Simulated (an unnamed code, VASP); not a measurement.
## TiB2 in VASP and in the unnamed code

INCAR

```
SYSTEM = TiB2
  PREC = Accurate
  ENCUT = 1230
  EDIFF = 1E-6
  ISMEAR = -1
  SIGMA = 0.05
  LREAL = .FALSE.
  LASPH = .TRUE.
  NELM = 200
  ALGO = Normal
  ISIF = 2
  LWAVE = .FALSE.
  LCHARG = .FALSE.
  LMAXMIX = 4
  LDAU = .TRUE.
  LDAUTYPE = 2
  LDAUL = 2 -1
  LDAUU = 2 0
  LDAUJ = 0 0
  LDAUPRINT = 1
  NBANDS = 16
  GGA_COMPAT = .FALSE.
```

The input KPOINTS:

```
Automatic mesh
0
G
  10 10 8
  0 0 0
```

Contents of POSCAR:

```
TiB2
1.0
    3.0292000000      0.0000000000      0.0000000000
   -1.5146000000      2.6233641531      0.0000000000
    0.0000000000      0.0000000000      3.2284000000
Ti B
1 2
Direct
    0.0000000000      0.0000000000      0.0000000000
    0.6666666667      0.3333333333      0.5000000000
    0.3333333333      0.6666666667      0.5000000000
```

The input input.yaml:

```yaml
crystal:
  lattice:
    - [3.0292, 0.0, 0.0]
    - [-1.5146, 2.6233641531, 0.0]
    - [0.0, 0.0, 3.2284]
  atoms:
    - { symbol: Ti, position: [0.0, 0.0, 0.0] }
    - { symbol: B, position: [0.6666666667, 0.3333333333, 0.5] }
    - { symbol: B, position: [0.3333333333, 0.6666666667, 0.5] }
hamiltonian:
  xc: lda
  pseudopotentials: { kind: paw }
  hubbard: { sites: [{ species: Ti, l: d, u_eff: 2.0 }] }
kpoints:
  mp_grid: { grid: [10, 10, 8] }
scf:
  occupations: { method: fermi_dirac, width: 0.05 }
  n_extra_bands: 7
output:
  forces: true
  stress: true
  eigenvalues: true
  dos: { projected: true, de: 0.05, nscf_kmesh: { grid: [15, 15, 12] } }
  write_density: true
  write_potential: true
  elf: true
  volumetric_format: npy
```

Alike in both runs: functional LDA; k mesh 10 × 10 × 8; occupations fermi-dirac, width 0.05 eV; no spin polarisation; Hubbard terms Ti d U = 2.0 eV.

|  | VASP | unnamed code |
| --- | --- | --- |
| version | VASP 6.6.1 | unnamed code |
| potentials or method | VASP PAW LDA potentials, release 64 (Ti_sv, B_h) | unnamed-code PAW |
| plane-wave cutoff (eV) | 1230 | 420 |
| valence electrons in the cell | 18 | 18 |
| task | single point | projected density of states |

|  | VASP | unnamed code | unnamed code less VASP |
| --- | --- | --- | --- |
| gap on the k mesh at the Fermi level (eV) | none | none | - |
| pressure (GPa) | -6.7 | -9.5 | -2.76 |
| traceless stress, the component that is largest in VASP (GPa) | 0.58 | 0.45 | -0.121 |

LDA's correlation is that of Perdew and Zunger in VASP and of Perdew and Wang (1992) in the unnamed code. The programs project onto different local orbitals, so the same U acts differently, and such runs can settle in different states. A gap of «none» marks a metal or a gap that the smearing closes.

Time and hardware:

|  | VASP | unnamed code |
| --- | --- | --- |
| wall time | not given | 3.9 s |
| run on | 1 core | 2 threads |
| processor | AMD EPYC 9R45 (Zen 5) | Arm Neoverse V1 |
| launch command | `mpirun -np 1 vasp_std > vasp.out` | `dft run input.yaml --threads 2 --pin off --max-ram 5632MiB --backend cpu --events-out ev --progress --plain --runs-dir out` |

Each time is that of a single run on a shared host, so it is rough. A run may also have computed things that aren't shown. The unnamed code was a development build.
